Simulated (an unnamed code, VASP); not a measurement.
**FeSi: VASP beside the unnamed code**

```xyz
8
Lattice="4.4480 0.0000 0.0000 0.0000 4.4480 0.0000 0.0000 0.0000 4.4480" Properties=species:S:1:pos:R:3 pbc="T T T"
Fe    0.6049    0.6049    0.6049
Fe    1.6191    3.8431    2.8289
Fe    2.8289    1.6191    3.8431
Fe    3.8431    2.8289    1.6191
Si    3.7395    3.7395    3.7395
Si    2.9325    0.7085    1.5155
Si    1.5155    2.9325    0.7085
Si    0.7085    1.5155    2.9325
```

Alike in both runs: task relaxation of cell and atoms; functional PBE; k mesh 8 × 8 × 8; occupations gaussian, width 0.01 eV; no spin polarisation.

|  | VASP | unnamed code |
| --- | --- | --- |
| version | VASP 6.6.1 | unnamed code |
| potentials or method | VASP PAW PBE potentials, release 64 (Fe, Si) | scalar-relativistic, plane waves, PAW |
| plane-wave cutoff (eV) | 600 | 420 |
| valence electrons in the cell | 48 | 80 |

The unnamed code gave:

* gap on the k mesh at the Fermi level, each at its own relaxed structure (eV): 0.17
* relaxed volume (Å³/atom): 11.00
* relaxed length of the cell vector where the two differ most in proportion (Å): 4.448

Task: What did VASP give for the same quantities?

Result: gap on the k mesh at the Fermi level, each at its own relaxed structure (eV): 0.16; relaxed volume (Å³/atom): 11.00; relaxed length of the cell vector where the two differ most in proportion (Å): 4.448.

VASP's potentials hold 48 valence electrons a cell and the unnamed code's 80, so a difference there can come from the potentials and not from the codes.

Time and hardware:

|  | VASP | unnamed code |
| --- | --- | --- |
| wall time | not given | 35 s |
| run on | 1 core | 2 threads |
| processor | Intel Xeon 8259CL | Intel Xeon at 2.5 GHz (Skylake/Cascade Lake) |
| launch command | `mpirun -np 1 vasp_std > vasp.out` | `dft run input.yaml --threads 2 --pin off --max-ram 5120MiB --backend cpu --events-out ev --progress --plain --runs-dir out` |

Each time is that of a single run on a shared host, so it is rough. The unnamed code's time covers its whole relaxation, of 2 steps. The unnamed code was a development build.
